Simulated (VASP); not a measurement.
# Zr3Ag (P4mm) in VASP: single point with LDA

Aim: the single point of Zr3Ag with LDA.

Program: VASP 6.6.1. These are calculated values, not measurements. Logs are shortened: lines on timing, memory, paths and dates and some standing lists are left out, and cuts for length are marked.

### 1 The cell of the first run

Symmetry: P4mm, No. 99, tetragonal system. The conventional cell has a = 4.416 Å, b = 4.416 Å, c = 4.416 Å, α = 90.00°, β = 90.00°, γ = 90.00°. Zr (site symmetry 2mm) has 8 Zr at 3.05 to 3.19 Å and 4 Ag at 3.12 Å within 4.0 Å. Zr (site symmetry 4mm) has 8 Zr at 3.05 to 3.19 Å and 4 Ag at 3.12 Å within 4.0 Å. Within 4.1 Å of Ag (site symmetry 4mm) lie 12 Zr at 3.12 Å.

### 2 Single point, LDA

Input file INCAR:

```
PREC = Accurate
ENCUT = 500
EDIFF = 1E-6
ISMEAR = 0
SIGMA = 0.15
LREAL = F
LASPH = T
NELM = 120
ALGO = Normal
ISIF = 2
LWAVE = F
LCHARG = T
GGA = CA
LELF = T
LVHAR = T
NBANDS = 32
GGA_COMPAT = F
```

Input file KPOINTS:

```
regular mesh
0
Gamma
  5 5 5
```

Input file POSCAR:

```
Zr3Ag
1.0
    4.4164950000      0.0000000000      0.0000000000
    0.0000000000      4.4164950000      0.0000000000
    0.0000000000      0.0000000000      4.4164950000
Zr Ag
3 1
Direct
    0.5000000000      0.5000000000      0.0000000000
    0.0226423895      0.5000000000      0.5000000000
    0.5000000000      0.0000000000      0.5000000000
    0.0000000000      0.0000000000      0.0000000000
```

Potentials or basis: VASP PAW LDA potentials, release 64 (Zr_sv, Ag).

Command:

```bash
$ cat potpaw_LDA.64/Zr_sv/POTCAR potpaw_LDA.64/Ag/POTCAR > POTCAR
$ mpirun -np 1 vasp_std > vasp.out
```

OUTCAR:

```text
PREC = Accurate
   ENCUT = 500
   EDIFF = 1E-6
   ISMEAR = 0
   LREAL = F
   LASPH = T
   NELM = 120
   ISIF = 2
   GGA = CA

 ion  position               nearest neighbor table
   1  0.500  0.500  0.000-   2 3.05   2 3.05   4 3.12   3 3.12   3 3.12   3 3.12   4 3.12   3 3.12
                             4 3.12   4 3.12   2 3.19   2 3.19
   2  0.023  0.500  0.500-   1 3.05   3 3.05   1 3.05   3 3.05   4 3.12   4 3.12   4 3.12   4 3.12
                             1 3.19   3 3.19   1 3.19   3 3.19
   3  0.500  0.000  0.500-   2 3.05   2 3.05   4 3.12   1 3.12   4 3.12   1 3.12   1 3.12   1 3.12
                             4 3.12   4 3.12   2 3.19   2 3.19
   4  0.000  0.000  0.000-   1 3.12   3 3.12   3 3.12   1 3.12   1 3.12   3 3.12   3 3.12   1 3.12
                             2 3.12   2 3.12   2 3.12   2 3.12

  LATTYP: Found a simple cubic cell.
 ALAT       =     4.4164950000

  Lattice vectors:

 A1 = (   4.4164950000,   0.0000000000,   0.0000000000)
 A2 = (   0.0000000000,   4.4164950000,   0.0000000000)
 A3 = (   0.0000000000,   0.0000000000,   4.4164950000)

Analysis of symmetry for initial positions (statically):
=====================================================================
 Subroutine PRICEL returns:
 Original cell was already a primitive cell.

 Routine SETGRP: Setting up the symmetry group for a
 simple cubic supercell.

 Subroutine GETGRP returns: Found  8 space group operations
 (whereof  8 operations were pure point group operations)
 out of a pool of 48 trial point group operations.

The static configuration has the point symmetry C_4v.

Analysis of symmetry for dynamics (positions and initial velocities):
=====================================================================
 Subroutine PRICEL returns:
 Original cell was already a primitive cell.

 Routine SETGRP: Setting up the symmetry group for a
 simple cubic supercell.

 Subroutine GETGRP returns: Found  8 space group operations
 (whereof  8 operations were pure point group operations)
 out of a pool of 48 trial point group operations.

The dynamic configuration has the point symmetry C_4v.

 Subroutine INISYM returns: Found  8 space group operations
 (whereof  8 operations are pure point group operations),
 and found     1 'primitive' translations

----------------------------------------------------------------------------------------

                                     Primitive cell

[... 86 lines left out ...]
   NELM   =    120;   NELMIN=  2; NELMDL= -5     # of ELM steps
   EDIFF  = 0.1E-05   stopping-criterion for ELM
   LREAL  =      F    real-space projection
   EDIFFG = 0.1E-04   stopping-criterion for IOM
   NSW    =      0    number of steps for IOM
   IBRION =     -1    ionic relax: 0-MD 1-quasi-New 2-CG
   NFREE  =      0    steps in history (QN), initial steepest desc. (CG)
   ISIF   =      2    stress and relaxation
   ISYM   =      2    0-nonsym 1-usesym 2-fastsym
   POTIM  = 0.5000    time-step for ionic-motion
   TEBEG  =    0.0;   TEEND  =   0.0 temperature during run
   PSTRESS=    0.0 pullay stress
   NELECT =      47.0000    total number of electrons
   NUPDOWN=      -1.0000    fix difference up-down
   EMIN   =  10.00;   EMAX   =-10.00  energy-range for DOS
   EFERMI =   0.00;   METHOD = LEGACY
   ISMEAR =     0;   SIGMA  =   0.15  broadening in eV -4-tet -1-fermi 0-gaus
   EFERMI_NEDOS =   21; number of points for ismear=-14 and -15
   IALGO  =     38    algorithm
   IMIX   =      4    mixing-type and parameters
     AMIX     =   0.40;   BMIX     =  1.00
     AMIX_MAG =   1.60;   BMIX_MAG =  1.00
  volume/ion in A,a.u.               =      21.54       145.33
  Fermi-wavevector in a.u.,A,eV,Ry     =   1.337713  2.527912 24.347310  1.789477
  Thomas-Fermi vector in A             =   2.466240
   LORBIT       =      0    0 simple, 1 ext, 2 COOP (PROOUT), +10 PAW based schemes
   GGA     = CA    functional components
   LHFCALC =     F    Hartree Fock is set to
   AEXX    =    0.0000 exact exchange contribution
   IVDW    =     0    specifies the selected vdW correction
   LEPSILON=     F    determine dielectric tensor
   LRPA    =     F    only Hartree local field effects (RPA)
 non-spin polarized calculation
 Gauss-broadening in eV      SIGMA  =   0.15
  energy-cutoff  :      500.00
  volume of cell :       86.15
 maximum number of plane-waves:      2203
   NGX = 17   NGY = 17   NGZ = 17

 number of electron      47.0000012 magnetization

 Free energy of the ion-electron system (eV)
  ---------------------------------------------------
  ext. energy  EPLUGINS =         0.00000000
  ---------------------------------------------------
  free energy    TOTEN  =       -31.59365092 eV

  energy without entropy =      -31.53348920  energy(sigma->0) =      -31.56357006

 E-fermi :   8.5378     XC(G=0): -11.5835

 val. band max:        8.5145526482   @ k =   0.4000   0.4000   0.2000
 cond. band min:       8.6195601321   @ k =   0.4000   0.4000   0.4000
 fundamental gap:      0.1050074839
 Fermi energy:         8.5378171101

 k-point     1 :       0.0000    0.0000    0.0000
  band No.  band energies     occupation
      1     -39.7750      2.00000
      2     -39.5804      2.00000
      3     -39.5731      2.00000
      4     -18.2850      2.00000
      5     -18.2850      2.00000
      6     -18.2793      2.00000
[... 619 lines left out ...]
     31      12.1397      0.00000
     32      12.3622      0.00000

------------------------ aborting loop because EDIFF is reached ----------------------------------------

  FORCE on cell =-STRESS in cart. coord.  units (eV):
  Direction    XX          YY          ZZ          XY          YZ          ZX
  --------------------------------------------------------------------------------------
  -------------------------------------------------------------------------------------
  Total       -4.2151619     -4.1973985     -4.1973985      0.0000000      0.0000000      0.0000000
  in kB      -78.3955855    -78.0652148    -78.0652148      0.0000000      0.0000000      0.0000000
  external PRESSURE =     -78.1753383 kB  Pullay stress =       0.0000000 kB

 VOLUME and BASIS-vectors are now :
 -----------------------------------------------------------------------------
  energy-cutoff  :      500.00
  volume of cell :       86.15
      direct lattice vectors                 reciprocal lattice vectors
     4.416495000  0.000000000  0.000000000     0.226423895  0.000000000  0.000000000
     0.000000000  4.416495000  0.000000000     0.000000000  0.226423895  0.000000000
     0.000000000  0.000000000  4.416495000     0.000000000  0.000000000  0.226423895

 POSITION                                       TOTAL-FORCE (eV/Angst)
 -----------------------------------------------------------------------------------
      2.20825      2.20825      0.00000         0.309902      0.000000     -0.000000
      0.10000      2.20825      2.20825        -0.657448     -0.000000      0.000000
      2.20825      0.00000      2.20825         0.309902      0.000000     -0.000000
      0.00000      0.00000      0.00000         0.037644      0.000000     -0.000000
 -----------------------------------------------------------------------------------
    total drift:                               -0.000227     -0.000000      0.000000

  FREE ENERGIE OF THE ION-ELECTRON SYSTEM (eV)
  ---------------------------------------------------
  free  energy   TOTEN  =       -31.5936509202 eV

  energy  without entropy=      -31.5334892016  energy(sigma->0) =      -31.56357006
```

OSZICAR:

```text
N       E                     dE             d eps       ncg     rms          rms(c)
DAV:   1     0.431661424196E+03    0.43166E+03   -0.23551E+04  1168   0.139E+03
DAV:   2    -0.130373994539E+01   -0.43297E+03   -0.41781E+03  1320   0.416E+02
DAV:   3    -0.320044949016E+02   -0.30701E+02   -0.29724E+02  2032   0.817E+01
DAV:   4    -0.335239610476E+02   -0.15195E+01   -0.15142E+01  1512   0.185E+01
DAV:   5    -0.335766695754E+02   -0.52709E-01   -0.52685E-01  1728   0.304E+00    0.192E+01
DAV:   6    -0.319534538112E+02    0.16232E+01   -0.66982E+00  1272   0.184E+01    0.885E+00
DAV:   7    -0.316368583499E+02    0.31660E+00   -0.15686E+00  1512   0.792E+00    0.299E+00
DAV:   8    -0.315944622795E+02    0.42396E-01   -0.22374E-01  1584   0.266E+00    0.983E-01
DAV:   9    -0.315943432688E+02    0.11901E-03   -0.25248E-02  1448   0.118E+00    0.377E-01
DAV:  10    -0.315936595993E+02    0.68367E-03   -0.59788E-03  1424   0.580E-01    0.579E-02
DAV:  11    -0.315936486631E+02    0.10936E-04   -0.38711E-04  1640   0.136E-01    0.398E-02
DAV:  12    -0.315936503559E+02   -0.16928E-05   -0.37554E-05  1496   0.448E-02    0.120E-02
DAV:  13    -0.315936509202E+02   -0.56425E-06   -0.50362E-06  1432   0.178E-02
   1 F= -.31593651E+02 E0= -.31563570E+02  d E =-.601617E-01
```

stdout:

```text
POSCAR found type information on POSCAR ZrAg
 POSCAR found :  2 types and       4 ions
 scaLAPACK will be used
 LDA part: xc-table for (Slater(with rela. corr.)+CA(PZ))
 , standard interpolation
 POSCAR, INCAR and KPOINTS ok, starting setup
 FFT: planning ... GRIDC
 FFT: planning ... GRID_SOFT
 FFT: planning ... GRID
 WAVECAR not read
 entering main loop
```

Run time: 20 s. Hardware: 1 thread of Intel Xeon (Emerald Rapids), shared host; peak memory 0.17 GiB.

What came out:

* Free energy: -31.5937 eV
* Pressure: -7.8 GPa
* Largest force: 0.657 eV/Å
* Band gap on the k mesh: zero (an odd number of electrons rules out a gap without spin polarisation)

Forces on the atoms (eV/Å):
```
Zr   0.310  0.000  0.000
Zr  -0.657  0.000  0.000
Zr   0.310  0.000  0.000
Ag   0.038  0.000  0.000
```

Caveat: the cell stands under tension.

The gap in the log of VASP goes by the Fermi energy; the results here count the filled bands.